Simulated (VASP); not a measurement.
# Nb2PtSe5 (R-3m) in VASP: single point with PBE

Aim: the single point of Nb2PtSe5 with PBE.

Everything below comes from runs of VASP 6.6.1. Logs are shortened: lines on timing, memory, paths and dates and some standing lists are left out, and cuts for length are marked.

### 1 The cell of the first run

Symmetry: R-3m, No. 166, trigonal system. The conventional cell has a = 8.377 Å, b = 8.377 Å, c = 12.507 Å, α = 90.00°, β = 90.00°, γ = 120.00°. Within 3.2 Å of Nb (site symmetry 3m) lie 4 Se at 2.44 to 2.96 Å and 1 Pt at 2.47 Å. Within 3.3 Å of Pt (site symmetry -3m) lie 2 Nb at 2.47 Å. Within 3.2 Å of Se (site symmetry 3m) lie 1 Nb at 2.44 Å and 4 Se at 2.53 to 2.69 Å. Within 3.3 Å of Se (site symmetry 2/m) lie 2 Se at 2.53 Å and 2 Nb at 2.96 Å.

The cell was generated, and may not be a known phase.

### 2 Single point, PBE

INCAR

```
  PREC = Accurate
  ENCUT = 500
  EDIFF = 1E-6
  ISMEAR = 0
  SIGMA = 0.15
  LREAL = F
  LASPH = T
  NELM = 120
  ALGO = Normal
  ISIF = 2
  LWAVE = F
  LCHARG = F
  GGA = PE
  NBANDS = 43
  GGA_COMPAT = F
```

KPOINTS

```
regular mesh
0
Gamma
  2 2 2
```

POSCAR

```
Nb2PtSe5
1.0
    4.1887196882      2.4183584412      4.1689645306
   -4.1887196882      2.4183584412      4.1689645306
    0.0000000000     -4.8367168775      4.1689645334
Nb Pt Se
2 1 5
Direct
    0.3028324896      0.3028324896      0.3028324896
    0.6971675104      0.6971675104      0.6971675104
    0.5000000000      0.5000000000      0.5000000000
    0.1076749600      0.1076749600      0.1076749600
    0.8923250400      0.8923250400      0.8923250400
    0.0000000000      0.0000000000      0.5000000000
    0.5000000000      0.0000000000      0.0000000000
    0.0000000000      0.5000000000      0.0000000000
```

Potentials or basis: VASP PAW PBE potentials, release 64 (Nb_sv, Pt, Se).

Command:

```console
$ cat potpaw_PBE.64/Nb_sv/POTCAR potpaw_PBE.64/Pt/POTCAR potpaw_PBE.64/Se/POTCAR > POTCAR
$ mpirun -np 1 vasp_std > vasp.out
```

OUTCAR:

```text
PREC = Accurate
   ENCUT = 500
   EDIFF = 1E-6
   ISMEAR = 0
   LREAL = F
   LASPH = T
   NELM = 120
   ISIF = 2
   GGA = PE

 ion  position               nearest neighbor table
   1  0.303  0.303  0.303-   4 2.44   3 2.47
   2  0.697  0.697  0.697-   5 2.44   3 2.47
   3  0.500  0.500  0.500-   1 2.47   2 2.47
   4  0.108  0.108  0.108-   1 2.44   7 2.53   8 2.53   6 2.53   5 2.69
   5  0.892  0.892  0.892-   2 2.44   7 2.53   8 2.53   6 2.53   4 2.69
   6  0.000  0.000  0.500-   4 2.53   5 2.53
   7  0.500  0.000  0.000-   4 2.53   5 2.53
   8  0.000  0.500  0.000-   4 2.53   5 2.53

  LATTYP: Found a trigonal (rhomboedric) cell.
 ALAT       =     6.3854596885
 COS(alpha) =     0.1393862971

  Lattice vectors:

 A1 = (   4.1887196882,   2.4183584412,   4.1689645306)
 A2 = (  -4.1887196882,   2.4183584412,   4.1689645306)
 A3 = (   0.0000000000,  -4.8367168775,   4.1689645334)

Analysis of symmetry for initial positions (statically):
=====================================================================
 Subroutine PRICEL returns:
 Original cell was already a primitive cell.

 Routine SETGRP: Setting up the symmetry group for a
 trigonal (rhombohedral) supercell.

 Subroutine GETGRP returns: Found 12 space group operations
 (whereof 12 operations were pure point group operations)
 out of a pool of 12 trial point group operations.

The static configuration has the point symmetry D_3d.

Analysis of symmetry for dynamics (positions and initial velocities):
=====================================================================
 Subroutine PRICEL returns:
 Original cell was already a primitive cell.

 Routine SETGRP: Setting up the symmetry group for a
 trigonal (rhombohedral) supercell.

 Subroutine GETGRP returns: Found 12 space group operations
 (whereof 12 operations were pure point group operations)
 out of a pool of 12 trial point group operations.

The dynamic configuration has the point symmetry D_3d.

 Subroutine INISYM returns: Found 12 space group operations
 (whereof 12 operations are pure point group operations),
 and found     1 'primitive' translations

----------------------------------------------------------------------------------------

                                     Primitive cell
[... 84 lines left out ...]
   EDIFFG = 0.1E-04   stopping-criterion for IOM
   NSW    =      0    number of steps for IOM
   IBRION =     -1    ionic relax: 0-MD 1-quasi-New 2-CG
   NFREE  =      0    steps in history (QN), initial steepest desc. (CG)
   ISIF   =      2    stress and relaxation
   ISYM   =      2    0-nonsym 1-usesym 2-fastsym
   POTIM  = 0.5000    time-step for ionic-motion
   TEBEG  =    0.0;   TEEND  =   0.0 temperature during run
   PSTRESS=    0.0 pullay stress
   NELECT =      66.0000    total number of electrons
   NUPDOWN=      -1.0000    fix difference up-down
   EMIN   =  10.00;   EMAX   =-10.00  energy-range for DOS
   EFERMI =   0.00;   METHOD = LEGACY
   ISMEAR =     0;   SIGMA  =   0.15  broadening in eV -4-tet -1-fermi 0-gaus
   EFERMI_NEDOS =   21; number of points for ismear=-14 and -15
   IALGO  =     38    algorithm
   IMIX   =      4    mixing-type and parameters
     AMIX     =   0.40;   BMIX     =  1.00
     AMIX_MAG =   1.60;   BMIX_MAG =  1.00
  volume/ion in A,a.u.               =      31.67       213.74
  Fermi-wavevector in a.u.,A,eV,Ry     =   1.045512  1.975731 14.872464  1.093095
  Thomas-Fermi vector in A             =   2.180311
   LORBIT       =      0    0 simple, 1 ext, 2 COOP (PROOUT), +10 PAW based schemes
   GGA     = PE    functional components
   LHFCALC =     F    Hartree Fock is set to
   AEXX    =    0.0000 exact exchange contribution
   IVDW    =     0    specifies the selected vdW correction
   LEPSILON=     F    determine dielectric tensor
   LRPA    =     F    only Hartree local field effects (RPA)
 non-spin polarized calculation
 Gauss-broadening in eV      SIGMA  =   0.15
  energy-cutoff  :      500.00
  volume of cell :      253.39
 maximum number of plane-waves:      6489
 NGX is ok and might be reduce to    48

 number of electron      66.0000007 magnetization

 Free energy of the ion-electron system (eV)
  ---------------------------------------------------
  ext. energy  EPLUGINS =         0.00000000
  ---------------------------------------------------
  free energy    TOTEN  =       -36.82864104 eV

  energy without entropy =      -36.73288943  energy(sigma->0) =      -36.78076523

 E-fermi :   2.9084     XC(G=0):  -8.4630

 val. band max:        2.7318235634   @ k =   0.5000   0.5000   0.0000
 cond. band min:       2.9215672635   @ k =   0.5000   0.5000   0.5000
 fundamental gap:      0.1897437000
 Fermi energy:         2.9084189499

 k-point     1 :       0.0000    0.0000    0.0000
  band No.  band energies     occupation
      1     -52.9679      2.00000
      2     -52.9650      2.00000
      3     -29.1040      2.00000
      4     -29.1040      2.00000
      5     -29.1018      2.00000
      6     -29.1018      2.00000
[... 173 lines left out ...]
     42       4.7486      0.00000
     43       5.7267      0.00000

------------------------ aborting loop because EDIFF is reached ----------------------------------------

  FORCE on cell =-STRESS in cart. coord.  units (eV):
  Direction    XX          YY          ZZ          XY          YZ          ZX
  --------------------------------------------------------------------------------------
  -------------------------------------------------------------------------------------
  Total        1.0605243      1.0605243     -0.0378723      0.0000000     -0.0000000      0.0000000
  in kB        6.7057872      6.7057872     -0.2394701      0.0000000     -0.0000000      0.0000000
  external PRESSURE =       4.3907014 kB  Pullay stress =       0.0000000 kB

 VOLUME and BASIS-vectors are now :
 -----------------------------------------------------------------------------
  energy-cutoff  :      500.00
  volume of cell :      253.39
      direct lattice vectors                 reciprocal lattice vectors
     4.188719688  2.418358441  4.168964531     0.119368217  0.068917272  0.079955905
    -4.188719688  2.418358441  4.168964531    -0.119368217  0.068917272  0.079955905
     0.000000000 -4.836716877  4.168964533     0.000000000 -0.137834544  0.079955905

 POSITION                                       TOTAL-FORCE (eV/Angst)
 -----------------------------------------------------------------------------------
      0.00000      0.00000      3.78749         0.000000     -0.000000     -0.020645
      0.00000      0.00000      8.71940         0.000000      0.000000      0.020645
      0.00000      0.00000      6.25345        -0.000000     -0.000000     -0.000000
      0.00000      0.00000      1.34668         0.000000     -0.000000     -0.007968
      0.00000      0.00000     11.16021         0.000000      0.000000      0.007968
      0.00000     -2.41836      2.08448         0.000000     -0.000000     -0.000000
      2.09436      1.20918      2.08448         0.000000     -0.000000     -0.000000
     -2.09436      1.20918      2.08448         0.000000     -0.000000     -0.000000
 -----------------------------------------------------------------------------------
    total drift:                                0.000000     -0.000000      0.000000

  FREE ENERGIE OF THE ION-ELECTRON SYSTEM (eV)
  ---------------------------------------------------
  free  energy   TOTEN  =       -36.8286410373 eV

  energy  without entropy=      -36.7328894263  energy(sigma->0) =      -36.78076523
```

stdout:

```text
POSCAR found type information on POSCAR NbPtSe
 POSCAR found :  3 types and       8 ions
 scaLAPACK will be used
 LDA part: xc-table for (Slater+PW92), standard interpolation
 POSCAR, INCAR and KPOINTS ok, starting setup
 FFT: planning ... GRIDC
 FFT: planning ... GRID_SOFT
 FFT: planning ... GRID
 WAVECAR not read
 entering main loop
```

Wall time 91 s (1 thread of Intel Xeon 8481C, shared host); peak memory 0.33 GiB.

What came out:

- Free energy: -36.8286 eV
- Pressure: 0.4 GPa
- Largest force: 0.021 eV/Å
- Band gap on the k mesh: zero (bands 33 and 34 overlap by 0.29 eV)

Forces in eV/Å, atoms in the order of the input:
```
Nb   0.000  0.000 -0.021
Nb   0.000  0.000  0.021
Pt   0.000  0.000  0.000
Se   0.000  0.000 -0.008
Se   0.000  0.000  0.008
Se   0.000  0.000  0.000
Se   0.000  0.000  0.000
Se   0.000  0.000  0.000
```

Stress tensor (GPa, compression positive):
```
 0.67  0.00  0.00
 0.00  0.67  0.00
 0.00  0.00 -0.02
```

Levels at points of the mesh, in eV from the Fermi level:
```
           k point  band 29  band 30  band 31  band 32  band 33  band 34  band 35  band 36
(0.00, 0.00, 0.00)    -1.48    -1.43    -1.42    -0.19     0.11     0.11     0.34     0.34
(0.50, 0.00, 0.00)    -0.95    -0.74    -0.43    -0.21     0.10     0.25     0.37     0.43
(0.50, 0.50, 0.00)    -1.34    -1.28    -0.86    -0.31    -0.27    -0.18     0.14     0.42
(0.50, 0.50, 0.50)    -1.60    -1.23    -0.92    -0.71     0.01     0.01     0.14     0.14
```

Caveat: the k points lie up to 0.50 Å⁻¹ apart; spin-orbit coupling is left out, which moves the levels of the heavy elements.

The gap in the log of VASP goes by the Fermi energy; the results here count the filled bands.